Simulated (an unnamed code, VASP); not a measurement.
**TiAl3 in VASP and in the unnamed code**

The input INCAR:

```
SYSTEM = TiAl3
ALGO = Fast
EDIFF = 1E-6
EDIFFG = -0.01
ENCUT = 600
GGA = PS
IBRION = 2
ISIF = 3
ISMEAR = -1
IVDW = 13
LASPH = .TRUE.
LCHARG = .FALSE.
LREAL = .FALSE.
LWAVE = .FALSE.
NELM = 100
NSW = 60
PREC = Accurate
SIGMA = 0.05
```

The input KPOINTS:

```
k-points
0
G
  10 10 10
  0 0 0
```

POSCAR

```
TiAl3
1.0
   -1.9111067713      1.9111067713      4.2806687947
    1.9111067713     -1.9111067713      4.2806687947
    1.9111067713      1.9111067713     -4.2806687947
Ti Al
1 3
Direct
    0.0000000000      0.0000000000      0.0000000000
    0.2500000000      0.7500000000      0.5000000000
    0.7500000000      0.2500000000      0.5000000000
    0.5000000000      0.5000000000      0.0000000000
```

input.yaml

```yaml
crystal:
  lattice:
    - [-1.9111067713, 1.9111067713, 4.2806687947]
    - [1.9111067713, -1.9111067713, 4.2806687947]
    - [1.9111067713, 1.9111067713, -4.2806687947]
  atoms:
    - { symbol: Ti, position: [0.0, 0.0, 0.0] }
    - { symbol: Al, position: [0.25, 0.75, 0.5] }
    - { symbol: Al, position: [0.75, 0.25, 0.5] }
    - { symbol: Al, position: [0.5, 0.5, 0.0] }
hamiltonian:
  xc: pbesol
  pseudopotentials: { kind: paw }
  dispersion: d4
kpoints:
  mp_grid: { grid: [10, 10, 10] }
scf:
  occupations: { method: fermi_dirac, width: 0.05 }
output:
  forces: true
  stress: true
  eigenvalues: true
relax:
  f_tol: 0.01
  max_steps: 40
  cell: { stress_tol: 0.05 }
```

Alike in both runs: task relaxation of cell and atoms; functional PBEsol; dispersion D4; k mesh 10 × 10 × 10; occupations fermi-dirac, width 0.05 eV; no spin polarisation.

|  | VASP | unnamed code |
| --- | --- | --- |
| version | VASP 6.6.1 | unnamed code |
| potentials or method | VASP PAW PBE potentials, release 64 (Ti_sv, Al) | unnamed-code PAW |
| plane-wave cutoff (eV) | 600 | 420 |
| valence electrons in the cell | 21 | 21 |

VASP gave:

```
gap on the k mesh at the Fermi level, each at its own relaxed structure (eV)  : none
relaxed volume (Å³/atom)                                                      : 15.32
relaxed length of the cell vector where the two differ most in proportion (Å) : 5.027
```

Q: What did the unnamed code give for the same quantities?

A: gap on the k mesh at the Fermi level, each at its own relaxed structure (eV): none; relaxed volume (Å³/atom): 15.31; relaxed length of the cell vector where the two differ most in proportion (Å): 5.025.

VASP's potentials were made for PBE, not for PBEsol. A gap of «none» marks a metal or a gap that the smearing closes.

Noted on the unnamed code's run: the plane-wave basis is chosen anew once the cell has moved, so the energies of steps on either side of that aren't comparable.

Time and hardware:

|  | VASP | unnamed code |
| --- | --- | --- |
| wall time | not given | 18 s |
| run on | 1 core | 2 threads |
| processor | AMD EPYC 9R45 (Zen 5) | Arm Neoverse V1 |
| launch command | `mpirun -np 1 vasp_std > vasp.out` | `dft run input.yaml --threads 2 --pin off --max-ram 5632MiB --backend cpu --events-out ev --progress --plain --runs-dir out` |

Each time is that of a single run on a host shared with other jobs, which can slow it. The unnamed code's time covers its whole relaxation, of 5 steps. The unnamed code was a development build.
